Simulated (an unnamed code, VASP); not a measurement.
# Two plane-wave programs on InSe

File INCAR:

```
PREC = Accurate
ENCUT = 520
EDIFF = 1E-6
ISMEAR = 0
SIGMA = 0.03
LREAL = F
LASPH = T
NELM = 60
ALGO = Normal
ISIF = 2
LWAVE = F
LCHARG = F
GGA = PS
NBANDS = 27
KPAR = 4
```

KPOINTS

```
Automatic mesh
0
Gamma
  12 12 12
```

POSCAR

```
InSe
1.0
    1.9999996503      1.1547003365      8.3166700000
   -1.9999996503      1.1547003365      8.3166700000
    0.0000000000     -2.3094006730      8.3166700000
In Se
2 2
Direct
    0.0000000000      0.0000000000      0.0000000000
    0.1122000000      0.1122000000      0.1122000000
    0.6155000000      0.6155000000      0.6155000000
    0.8061944841      0.8393590367      0.8393590367
```

Input for the unnamed code:

```yaml
crystal:
  lattice:
    - [1.9999996503, 1.1547003365, 8.31667]
    - [-1.9999996503, 1.1547003365, 8.31667]
    - [0.0, -2.309400673, 8.31667]
  atoms:
    - { symbol: In, position: [0.0, 0.0, 0.0] }
    - { symbol: In, position: [0.1122, 0.1122, 0.1122] }
    - { symbol: Se, position: [0.6155, 0.6155, 0.6155] }
    - { symbol: Se, position: [0.8061944841, 0.8393590367, 0.8393590367] }
basis:
  ecutwfc: 420
kpoints:
  mp_grid: { grid: [12, 12, 12] }
hamiltonian:
  xc: pbesol
scf:
  occupations: { method: gaussian, width: 0.03 }
output:
  forces: true
  stress: true
  eigenvalues: true
```

Alike in both runs: task single point; functional PBEsol; k mesh 12 × 12 × 12; occupations gaussian, width 0.03 eV; no spin polarisation.

|  | VASP | unnamed code |
| --- | --- | --- |
| version | VASP 6.6.1 | unnamed code |
| potentials or method | VASP PAW PBE potentials, release 64 (In_d, Se) | scalar-relativistic, plane waves, PAW |
| plane-wave cutoff (eV) | 520 | 420 |
| valence electrons in the cell | 38 | 58 |

|  | VASP | unnamed code | unnamed code less VASP |
| --- | --- | --- | --- |
| gap on the k mesh at the Fermi level (eV) | 0.26 | 0.27 | +0.013 |
| least direct gap on the mesh (eV) | 0.26 | 0.27 | +0.013 |
| pressure (GPa) | 0.8 | 0.8 | -0.06 |
| traceless stress, the component that is largest in VASP (GPa) | 0.79 | 0.79 | -0.003 |
| rms of the force components (eV/Å) | 0.269 | 0.262 | -0.0071 |

VASP's potentials were made for PBE, not for PBEsol. Atom by atom the forces differ by 0.012 eV/Å (rms over components). The functional is the same, so the differences come from potentials, cutoffs and numerics. VASP's potentials hold 38 valence electrons a cell and the unnamed code's 58, so a difference there can come from the potentials and not from the codes.

Run times:

- unnamed code: 21 s of wall time on 2 threads of an AMD EPYC 9R45 (Zen 5), started by `dft run input.yaml --threads 2 --pin off --max-ram 5120MiB --backend cpu --events-out ev --progress --plain --runs-dir out`.

Each run was timed once on a host shared with other jobs, which can slow it. A time includes anything else that the run computed. The unnamed code was a development build.
